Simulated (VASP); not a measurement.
Runs of VASP 6.6.1 on InSe2. The structure is that of space group P4/nmm (No. 129), or close to it. The cells are those of the table. 

| cell | gap on the mesh (eV) | pressure (GPa) | largest force (eV/Å) |
| --- | --- | --- | --- |
| a = 3.979, b = 3.979, c = 9.126 Å, 6 atoms | none | (a) | 0.32 |
| a = 4.143, b = 4.143, c = 8.417 Å, 6 atoms | none | -5.2 | 0.45 |
| a = 4.045, b = 4.045, c = 9.277 Å, 6 atoms | none | -6.5 | 0.38 |
| a = 3.964, b = 3.964, c = 9.660 Å, 6 atoms | none | -5.4 | 0.22 |

Alike in all rows: task single point; level PBEsol; potentials or basis VASP PAW PBE potentials, release 64 (In_d, Se); no spin polarisation; k mesh 12 × 12 × 6; cutoff (eV) 500; smearing gaussian 0.15 eV.

Task: Estimate the missing entries.

Result: (a) -4.4.

Caveats: the PAW data sets were made with another functional, which shifts forces and pressure a little; spin-orbit coupling is left out, which moves the levels of the heavy elements; the stress differs along the axes, from -6 to -0 GPa (at least some runs); the stress differs along the axes, from -8 to -0 GPa (at least some runs); the stress differs along the axes, from -9 to -2 GPa (at least some runs); the cell stands under tension (at least some runs).

A k mesh can miss the band edges, and the runs leave out spin-orbit coupling on In, Se.

A gap of «none» marks levels without a gap at the run's occupations.

Timing: 4 timed runs behind this (PBEsol single point; inputs of 6 atoms) needed 7.9 to 9.9 min of wall time each, on one MPI rank of virtual AMD Turin. Launch command: `mpirun -np 1 vasp_std > vasp.out`. The hosts were shared with other jobs.
